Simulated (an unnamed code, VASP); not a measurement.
**Two plane-wave programs on Sr**

```
CELL_PARAMETERS angstrom
0.00000 2.90289 2.90289
2.90289 0.00000 2.90289
2.90289 2.90289 0.00000
ATOMIC_POSITIONS crystal
Sr 0.00000 0.00000 0.00000
```

Alike in both runs: task single point; functional LDA; k mesh 9 × 9 × 9; occupations methfessel-paxton of order 1, width 0.03 eV; no spin polarisation.

```csv
,VASP,unnamed code
version,VASP 6.6.1,unnamed code
potentials or method,"VASP PAW LDA potentials, release 64 (Sr_sv), cutoff 500 eV","plane waves (420 eV) with PAW, scalar-relativistic"
valence electrons in the cell,10,10
```

```csv
,VASP,unnamed code,unnamed code less VASP
pressure (GPa),0.0,0.0,-0.01
```

LDA's correlation is that of Perdew and Zunger in VASP and of Perdew and Wang (1992) in the unnamed code.

Cost of the runs:

|  | VASP | unnamed code |
| --- | --- | --- |
| wall time | not given | 0.65 s |
| run on | 1 core | 2 threads |
| processor | Intel Xeon 8259CL | Arm Neoverse V1 |
| launch command | `mpirun -np 1 vasp_std > vasp.out` | `dft run input.yaml --threads 2 --pin off --max-ram 5120MiB --backend cpu --events-out ev --progress --plain --runs-dir out` |

Each run was timed once on a shared host, so it is rough. A time includes anything else that the run computed. The unnamed code was a development build.
